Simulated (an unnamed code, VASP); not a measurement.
## Two plane-wave programs on Rb

```
CELL_PARAMETERS angstrom
-2.80250 2.80250 2.80250
2.80250 -2.80250 2.80250
2.80250 2.80250 -2.80250
ATOMIC_POSITIONS crystal
Rb 0.00000 0.00000 0.00000
```

Alike in both runs: functional PBE; k mesh 4 × 4 × 4; occupations fermi-dirac, width 0.05 eV; no spin polarisation.

|  | VASP | unnamed code |
| --- | --- | --- |
| version | VASP 6.6.1 | unnamed code |
| potentials or method | VASP PAW PBE potentials, release 64 (Rb_sv) | unnamed-code PAW |
| plane-wave cutoff (eV) | 520 | 420 |
| valence electrons in the cell | 9 | 9 |
| task | single point | band structure |

```csv
,VASP,unnamed code,unnamed code less VASP
gap on the k mesh at the Fermi level (eV),none,none,-
pressure (GPa),0.2,0.2,0.00
```

A gap of «none» marks a metal or a gap that the smearing closes.

The k mesh is coarse, so the values compare programs but aren't converged.

How long it took:

|  | VASP | unnamed code |
| --- | --- | --- |
| wall time | not given | 1.5 s |
| run on | 1 core | 2 threads |
| processor | Intel Xeon Platinum 8259CL (Skylake/Cascade Lake) | Arm Neoverse V1 |
| launch command | `mpirun -np 1 vasp_std > vasp.out` | `dft run input.yaml --threads 2 --pin off --max-ram 5632MiB --backend cpu --events-out ev --progress --plain --runs-dir out` |

Each run was timed once on a shared host, so it is rough. A time includes anything else that the run computed. The unnamed code was a development build. These times show the scale of the cost.
